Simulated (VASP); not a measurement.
# ThN (F-43m) in VASP: notebook

The runs below take ThN through single point, with LDA.

All numbers are computed with VASP 6.6.1; they aren't measurements. Logs are shortened: lines on timing, memory, paths and dates and some standing lists are left out, and cuts for length are marked.

## 1. The cell of the first run

The structure is cubic, space group F-43m (No. 216). The conventional cell has a = 5.940 Å, b = 5.940 Å, c = 5.940 Å, α = 90.00°, β = 90.00°, γ = 90.00°. Th (site symmetry -43m) has 4 N at 2.57 Å within 3.4 Å. N (site symmetry -43m) has 4 Th at 2.57 Å within 3.4 Å.

## 2. Single point, LDA

File INCAR:

```
SYSTEM = ThN
ALGO = Normal ; EDIFF = 1E-6
ENCUT = 520 ; GGA = CA
ISIF = 2 ; ISMEAR = 0
LASPH = .TRUE. ; LCHARG = .FALSE.
LREAL = .FALSE. ; LWAVE = .FALSE.
NBANDS = 16 ; NELM = 100
PREC = Accurate ; SIGMA = 0.05
```

File KPOINTS:

```
k-points
0
G
  6 6 6
  0 0 0
```

File POSCAR:

```
ThN
1.0
    0.0000000000      2.9698503101      2.9698503101
    2.9698503101      0.0000000000      2.9698503101
    2.9698503101      2.9698503101      0.0000000000
Th N
1 1
Direct
    0.0000000000      0.0000000000      0.0000000000
    0.2500000000      0.2500000000      0.2500000000
```

Potentials or basis: VASP PAW LDA potentials, release 64 (Th, N).

Command:

```sh
cat potpaw_LDA.64/Th/POTCAR potpaw_LDA.64/N/POTCAR > POTCAR
mpirun -np 1 vasp_std > vasp.out
```

OUTCAR:

```text
SYSTEM = ThN
   EDIFF = 1E-6
   ENCUT = 520
   GGA = CA
   ISIF = 2
   ISMEAR = 0
   LASPH = .TRUE.
   LREAL = .FALSE.
   NELM = 100
   PREC = Accurate

 ion  position               nearest neighbor table
   1  0.000  0.000  0.000-   2 2.57   2 2.57   2 2.57   2 2.57
   2  0.250  0.250  0.250-   1 2.57   1 2.57   1 2.57   1 2.57

  LATTYP: Found a face centered cubic cell.
 ALAT       =     5.9397006202

  Lattice vectors:

 A1 = (   0.0000000000,   2.9698503101,   2.9698503101)
 A2 = (   2.9698503101,   0.0000000000,   2.9698503101)
 A3 = (   2.9698503101,   2.9698503101,   0.0000000000)

Analysis of symmetry for initial positions (statically):
=====================================================================
 Subroutine PRICEL returns:
 Original cell was already a primitive cell.

 Routine SETGRP: Setting up the symmetry group for a
 face centered cubic supercell.

 Subroutine GETGRP returns: Found 24 space group operations
 (whereof 24 operations were pure point group operations)
 out of a pool of 48 trial point group operations.

The static configuration has the point symmetry T_d .

Analysis of symmetry for dynamics (positions and initial velocities):
=====================================================================
 Subroutine PRICEL returns:
 Original cell was already a primitive cell.

 Routine SETGRP: Setting up the symmetry group for a
 face centered cubic supercell.

 Subroutine GETGRP returns: Found 24 space group operations
 (whereof 24 operations were pure point group operations)
 out of a pool of 48 trial point group operations.

The dynamic configuration has the point symmetry T_d .

 Subroutine INISYM returns: Found 24 space group operations
 (whereof 24 operations are pure point group operations),
 and found     1 'primitive' translations

----------------------------------------------------------------------------------------

                                     Primitive cell

  volume of cell :      52.3882

  direct lattice vectors                    reciprocal lattice vectors
     0.000000000  2.969850310  2.969850310    -0.168358654  0.168358654  0.168358654
     2.969850310  0.000000000  2.969850310     0.168358654 -0.168358654  0.168358654
     2.969850310  2.969850310  0.000000000     0.168358654  0.168358654 -0.168358654

  length of vectors
     4.200002587  4.200002587  4.200002587     0.291605742  0.291605742  0.291605742

  position of ions in fractional coordinates (direct lattice)
     0.000000000  0.000000000  0.000000000
     0.250000000  0.250000000  0.250000000

  ion indices of the primitive-cell ions
   primitive index   ion index
                 1           1
                 2           2

----------------------------------------------------------------------------------------

 KPOINTS: k-points

Automatic generation of k-mesh.
 Grid dimensions read from file:
 generate k-points for:    6    6    6

 Generating k-lattice:

  Cartesian coordinates                     Fractional coordinates (reciprocal lattice)
    -0.028059776  0.028059776  0.028059776     0.166666667  0.000000000  0.000000000
     0.028059776 -0.028059776  0.028059776     0.000000000  0.166666667  0.000000000
     0.028059776  0.028059776 -0.028059776     0.000000000  0.000000000  0.166666667

  Length of vectors
     0.048600957  0.048600957  0.048600957

  Shift w.r.t. Gamma in fractional coordinates (k-lattice)
     0.000000000  0.000000000  0.000000000

 Subroutine IBZKPT returns following result:
 ===========================================

 Found     16 irreducible k-points:

 Following reciprocal coordinates:
            Coordinates               Weight
  0.000000  0.000000  0.000000      1.000000
  0.166667  0.000000  0.000000      8.000000
  0.333333  0.000000  0.000000      8.000000
  0.500000  0.000000  0.000000      4.000000
  0.166667  0.166667  0.000000      6.000000
  0.333333  0.166667  0.000000     24.000000
[... 8 lines left out ...]
 -0.333333  0.333333  0.166667     24.000000
 -0.333333  0.500000  0.166667     12.000000
   k-points           NKPTS =     16   k-points in BZ     NKDIM =     16   number of bands    NBANDS=     16
   number of dos      NEDOS =    301   number of ions     NIONS =      2
   total plane-waves  NPLWV =  32768
   dimension x,y,z NGX =    32 NGY =   32 NGZ =   32
   dimension x,y,z NGXF=    64 NGYF=   64 NGZF=   64
   ions per type =               1   1
   NGX,Y,Z   is equivalent  to a cutoff of  12.67, 12.67, 12.67 a.u.
   NGXF,Y,Z  is equivalent  to a cutoff of  25.33, 25.33, 25.33 a.u.
 SYSTEM =  ThN
   PREC   = accura    normal or accurate (medium, high low for compatibility)
   ISTART =      0    job   : 0-new  1-cont  2-samecut
   ICHARG =      2    charge: 1-file 2-atom 10-const
   ISPIN  =      1    spin polarized calculation?
   LNONCOLLINEAR =      F non collinear calculations
   LSORBIT =      F    spin-orbit coupling
   LASPH  =      T    aspherical Exc in radial PAW
   ENCUT  =  520.0 eV  38.22 Ry    6.18 a.u.   7.81  7.81  7.81*2*pi/ulx,y,z
   NELM   =    100;   NELMIN=  2; NELMDL= -5     # of ELM steps
   EDIFF  = 0.1E-05   stopping-criterion for ELM
   LREAL  =      F    real-space projection
   EDIFFG = 0.1E-04   stopping-criterion for IOM
   NSW    =      0    number of steps for IOM
   IBRION =     -1    ionic relax: 0-MD 1-quasi-New 2-CG
   NFREE  =      0    steps in history (QN), initial steepest desc. (CG)
   ISIF   =      2    stress and relaxation
   ISYM   =      2    0-nonsym 1-usesym 2-fastsym
   POTIM  = 0.5000    time-step for ionic-motion
   TEBEG  =    0.0;   TEEND  =   0.0 temperature during run
   PSTRESS=    0.0 pullay stress
   NELECT =      17.0000    total number of electrons
   NUPDOWN=      -1.0000    fix difference up-down
   EMIN   =  10.00;   EMAX   =-10.00  energy-range for DOS
   EFERMI =   0.00;   METHOD = LEGACY
   ISMEAR =     0;   SIGMA  =   0.05  broadening in eV -4-tet -1-fermi 0-gaus
   EFERMI_NEDOS =   21; number of points for ismear=-14 and -15
   IALGO  =     38    algorithm
   IMIX   =      4    mixing-type and parameters
     AMIX     =   0.40;   BMIX     =  1.00
     AMIX_MAG =   1.60;   BMIX_MAG =  1.00
  volume/ion in A,a.u.               =      26.19       176.77
  Fermi-wavevector in a.u.,A,eV,Ry     =   1.124985  2.125913 17.219402  1.265590
  Thomas-Fermi vector in A             =   2.261659
   LORBIT       =      0    0 simple, 1 ext, 2 COOP (PROOUT), +10 PAW based schemes
   GGA     = CA    functional components
   LHFCALC =     F    Hartree Fock is set to
   AEXX    =    0.0000 exact exchange contribution
   IVDW    =     0    specifies the selected vdW correction
   LEPSILON=     F    determine dielectric tensor
   LRPA    =     F    only Hartree local field effects (RPA)
 non-spin polarized calculation
 Gauss-broadening in eV      SIGMA  =   0.05
  energy-cutoff  :      520.00
  volume of cell :       52.39
 maximum number of plane-waves:      1420
   NGX = 15   NGY = 15   NGZ = 15

 number of electron      17.0000000 magnetization

 Free energy of the ion-electron system (eV)
  ---------------------------------------------------
  ext. energy  EPLUGINS =         0.00000000
  ---------------------------------------------------
  free energy    TOTEN  =       -18.98949033 eV

  energy without entropy =      -18.98112310  energy(sigma->0) =      -18.98530672

 E-fermi :   4.9003     XC(G=0):  -9.8127

 val. band max:        4.8730374860   @ k =  -0.3333   0.5000   0.1667
 cond. band min:       4.9005022275   @ k =  -0.3333   0.3333   0.1667
 fundamental gap:      0.0274647415
 Fermi energy:         4.9003432091

 k-point     1 :       0.0000    0.0000    0.0000
  band No.  band energies     occupation
      1     -35.0024      2.00000
      2     -12.6646      2.00000
      3     -12.6646      2.00000
      4     -12.6646      2.00000
      5      -8.4900      2.00000
      6       1.2194      2.00000
[... 8 lines left out ...]
     15       7.1430      0.00000
     16       7.4972      0.00000

 k-point     2 :       0.1667    0.0000    0.0000
  band No.  band energies     occupation
      1     -34.9942      2.00000
      2     -12.9516      2.00000
      3     -12.6910      2.00000
      4     -12.6910      2.00000
      5      -8.2131      2.00000
      6       1.0492      2.00000
[... 8 lines left out ...]
     15       7.1491      0.00000
     16       7.6656      0.00000

 k-point     3 :       0.3333    0.0000    0.0000
  band No.  band energies     occupation
      1     -34.9779      2.00000
      2     -13.4295      2.00000
      3     -12.7431      2.00000
      4     -12.7431      2.00000
      5      -7.8006      2.00000
      6       1.4007      2.00000
[... 8 lines left out ...]
     15       7.1614      0.00000
     16       7.9243      0.00000

 k-point     4 :       0.5000    0.0000    0.0000
  band No.  band energies     occupation
      1     -34.9697      2.00000
      2     -13.6362      2.00000
      3     -12.7688      2.00000
      4     -12.7688      2.00000
      5      -7.6489      2.00000
      6       1.6910      2.00000
[... 8 lines left out ...]
     15       7.1676      0.00000
     16       8.1452      0.00000
[... 172 lines left out ...]
 k-point    14 :       0.5000    0.3333    0.1667
  band No.  band energies     occupation
      1     -34.9670      2.00000
      2     -13.4962      2.00000
      3     -12.9818      2.00000
      4     -12.8345      2.00000
      5      -7.4848      2.00000
      6       1.0343      2.00000
[... 8 lines left out ...]
     15       7.2334      0.00000
     16       7.3483      0.00000

 k-point    15 :      -0.3333    0.3333    0.1667
  band No.  band energies     occupation
      1     -34.9616      2.00000
      2     -13.5541      2.00000
      3     -13.0693      2.00000
      4     -12.8740      2.00000
      5      -7.3530      2.00000
      6       1.4291      2.00000
[... 8 lines left out ...]
     15       7.2150      0.00000
     16       7.3771      0.00000

 k-point    16 :      -0.3333    0.5000    0.1667
  band No.  band energies     occupation
      1     -34.9588      2.00000
      2     -13.5973      2.00000
      3     -13.0461      2.00000
      4     -12.9376      2.00000
      5      -7.2954      2.00000
      6       1.0270      2.00000
[... 8 lines left out ...]
     15       7.2281      0.00000
     16       7.2284      0.00000

------------------------ aborting loop because EDIFF is reached ----------------------------------------

  FORCE on cell =-STRESS in cart. coord.  units (eV):
  Direction    XX          YY          ZZ          XY          YZ          ZX
  --------------------------------------------------------------------------------------
  -------------------------------------------------------------------------------------
  Total       -6.5447272     -6.5447272     -6.5447272      0.0000000      0.0000000      0.0000000
  in kB     -200.1559259   -200.1559259   -200.1559259      0.0000000      0.0000000      0.0000000
  external PRESSURE =    -200.1559259 kB  Pullay stress =       0.0000000 kB

 VOLUME and BASIS-vectors are now :
 -----------------------------------------------------------------------------
  energy-cutoff  :      520.00
  volume of cell :       52.39
      direct lattice vectors                 reciprocal lattice vectors
     0.000000000  2.969850310  2.969850310    -0.168358654  0.168358654  0.168358654
     2.969850310  0.000000000  2.969850310     0.168358654 -0.168358654  0.168358654
     2.969850310  2.969850310  0.000000000     0.168358654  0.168358654 -0.168358654

 POSITION                                       TOTAL-FORCE (eV/Angst)
 -----------------------------------------------------------------------------------
      0.00000      0.00000      0.00000         0.000000      0.000000     -0.000000
      1.48493      1.48493      1.48493        -0.000000     -0.000000      0.000000
 -----------------------------------------------------------------------------------
    total drift:                                0.000000      0.000000     -0.000000

  FREE ENERGIE OF THE ION-ELECTRON SYSTEM (eV)
  ---------------------------------------------------
  free  energy   TOTEN  =       -18.9894903332 eV

  energy  without entropy=      -18.9811230970  energy(sigma->0) =      -18.98530672
```

Wall time 10 s (1 thread of AMD EPYC 9R45 (Zen 5), shared host); peak memory 0.13 GiB.

What came out:

```yaml
Free_energy: -18.9895 eV
Pressure: -20.0 GPa
Band_gap_on_the_k_mesh: zero (an odd number of electrons rules out a gap without spin polarisation)
```

Levels at points of the mesh, in eV from the Fermi level:
| k point | band 5 | band 6 | band 7 | band 8 | band 9 | band 10 | band 11 | band 12 | band 13 | band 14 |
| --- | --- | --- | --- | --- | --- | --- | --- | --- | --- | --- |
| (0.00, 0.00, 0.00) | -13.39 | -3.68 | -3.68 | -3.68 | -1.73 | 1.41 | 1.41 | 1.41 | 2.24 | 2.24 |
| (0.50, 0.00, 0.00) | -12.55 | -3.21 | -3.21 | -3.00 | 0.04 | 1.23 | 1.31 | 1.31 | 2.03 | 2.03 |
| (0.50, 0.50, 0.00) | -12.25 | -4.39 | -2.18 | -2.18 | -0.10 | 0.87 | 1.55 | 1.80 | 1.80 | 2.22 |

Caveat: the cell stands under tension; spin-orbit coupling is left out, which moves the levels of the heavy elements; an odd number of electrons without spin polarisation forces a metal; a magnetic or distorted state may lie lower.

## 3. Single point, LDA

This run uses another cell than the first one, of 20.42 Å³/atom.

File INCAR:

```
SYSTEM = ThN
  PREC = Accurate
  ENCUT = 520
  EDIFF = 1E-7
  ISMEAR = 0
  SIGMA = 0.05
  LREAL = .False.
  LASPH = .True.
  NELM = 100
  ALGO = Normal
  ISIF = 2
  LWAVE = .False.
  LCHARG = .False.
  GGA = CA
  NBANDS = 16
```

File KPOINTS:

```
regular mesh
0
Gamma
  10 10 10
  0 0 0
```

File POSCAR:

```
ThN
1.0
    0.0000000000      2.7331895067      2.7331895067
    2.7331895067      0.0000000000      2.7331895067
    2.7331895067      2.7331895067      0.0000000000
Th N
1 1
Direct
    0.0000000000      0.0000000000      0.0000000000
    0.2500000000      0.2500000000      0.2500000000
```

Potentials or basis: VASP PAW LDA potentials, release 64 (Th, N).

Command:

```sh
cat potpaw_LDA.64/Th/POTCAR potpaw_LDA.64/N/POTCAR > POTCAR
mpirun -np 1 vasp_std > vasp.out
```

Run time: 25 s. Hardware: 1 thread of AMD EPYC 9R45 (Zen 5), shared host; peak memory 0.15 GiB.

It converged, with:

- Free energy: -19.8497 eV
- Pressure: 0.1 GPa
- Band gap on the k mesh: zero (an odd number of electrons rules out a gap without spin polarisation)

Levels at points of the mesh, in eV from the Fermi level:
```
           k point  band 7  band 8  band 9  band 10  band 11  band 12
(0.00, 0.00, 0.00)   -4.85   -4.85   -2.04     1.76     1.76     1.76
(0.50, 0.00, 0.00)   -4.14   -3.04   -0.19     1.40     1.57     1.57
(0.50, 0.50, 0.00)   -2.44   -2.44    0.05     0.82     2.01     2.43
```

Caveat: spin-orbit coupling is left out, which moves the levels of the heavy elements; an odd number of electrons without spin polarisation forces a metal; a magnetic or distorted state may lie lower.

The gap in the log of VASP goes by the Fermi energy; the results here count the filled bands.